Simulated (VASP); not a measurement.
A run of VASP 6.6.1:

Contents of INCAR:

```
SYSTEM = ScPd
PREC     = Accurate       ! precision mode
ENCUT    = 470            ! plane-wave cutoff, eV
EDIFF    = 1E-8           ! SCF threshold, eV
ISMEAR   = -1             ! smearing method
SIGMA    = 0.05           ! smearing width, eV
LREAL    = .FALSE.        ! projectors in reciprocal space
LASPH    = .TRUE.         ! aspherical terms in the spheres
NELM     = 120            ! most SCF steps
ALGO     = Normal         ! electronic algorithm
ISIF     = 2              ! what is computed and relaxed
LWAVE    = .FALSE.        ! write WAVECAR
LCHARG   = .FALSE.        ! write CHGCAR
GGA      = CA             ! functional
LEFG     = .TRUE.       
NBANDS   = 22             ! bands
GGA_COMPAT= .FALSE.
```

Contents of KPOINTS:

```
regular mesh
0
G
  9 9 9
  0 0 0
```

File POSCAR:

```
ScPd
1.0
    3.2830000000      0.0000000000      0.0000000000
    0.0000000000      3.2830000000      0.0000000000
    0.0000000000      0.0000000000      3.2830000000
Sc Pd
1 1
Direct
    0.4100000000      0.4100000000      0.4100000000
    0.0900000000      0.0900000000      0.0900000000
```

Potentials or basis: VASP PAW LDA potentials, release 64 (Sc_sv, Pd_sv_GW).

Launch:

```console
$ cat potpaw_LDA.64/Sc_sv/POTCAR potpaw_LDA.64/Pd_sv_GW/POTCAR > POTCAR
$ mpirun -np 1 vasp_std > vasp.out
```

Hardware: 1 thread of AMD EPYC 9R45 96-Core Processor (Zen 5), on a shared host.

Question: Estimate the wall time of this run.

Answer: Run time: 29 s on 1 thread of AMD EPYC 9R45 96-Core Processor (Zen 5) (shared host), peak memory 0.16 GiB. Counts: scf iterations 15, k points 85.
